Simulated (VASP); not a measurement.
A run of VASP 6.6.1 is set up as follows.

The input INCAR:

```
SYSTEM = Si
PREC = Accurate
ENCUT = 400
EDIFF = 1E-6
ISMEAR = 0
SIGMA = 0.1
LREAL = .False.
LASPH = .True.
NELM = 120
ALGO = Normal
ISIF = 2
LWAVE = .False.
LCHARG = .False.
LDIPOL = .True.
IDIPOL = 3
DIPOL = 0.5 0.5 0.342
GGA = PE
IVDW = 12
NBANDS = 16
GGA_COMPAT = .False.
NELMDL = -8
```

KPOINTS

```
Automatic mesh
0
Gamma
  9 9 1
  0 0 0
```

File POSCAR:

```
Si
1.0
    3.8472023583      0.0000000000      0.0000000000
   -1.9236011791      3.3317749758      0.0000000000
    0.0000000000      0.0000000000     18.4446971457
Si
4
Direct
    0.3333333334      0.6666666667      0.2834478969
    0.6666666667      0.3333333333      0.2439725610
    0.1666666666      1.3333333333      0.4400808387
    0.5000000000      1.0000000000      0.4005958445
```

Potentials or basis: VASP PAW PBE potentials, release 64 (Si).

Run with:

```sh
$ cat potpaw_PBE.64/Si/POTCAR > POTCAR
$ mpirun -np 1 vasp_std > vasp.out
```

**Question.** What does it give for the largest force?

**Answer.** 0.195 eV/Å.

**Question.** What does it give for the band gap on the k mesh?

**Answer.** 0.14 eV (least direct gap 0.24 eV).

Forces in eV/Å, atoms in the order of the input:
```
Si   0.000 -0.195  0.000
Si   0.000  0.062  0.009
Si   0.000 -0.062 -0.009
Si   0.000  0.195  0.000
```

Caveat: the cell differs from its parent crystal (layers slid over each other, then relaxed in part).

The PBE+D3(BJ) single point behind this (4 atoms in its input) took 99 s of wall time on one MPI rank of Intel Xeon 8481C. The host was shared with other jobs.
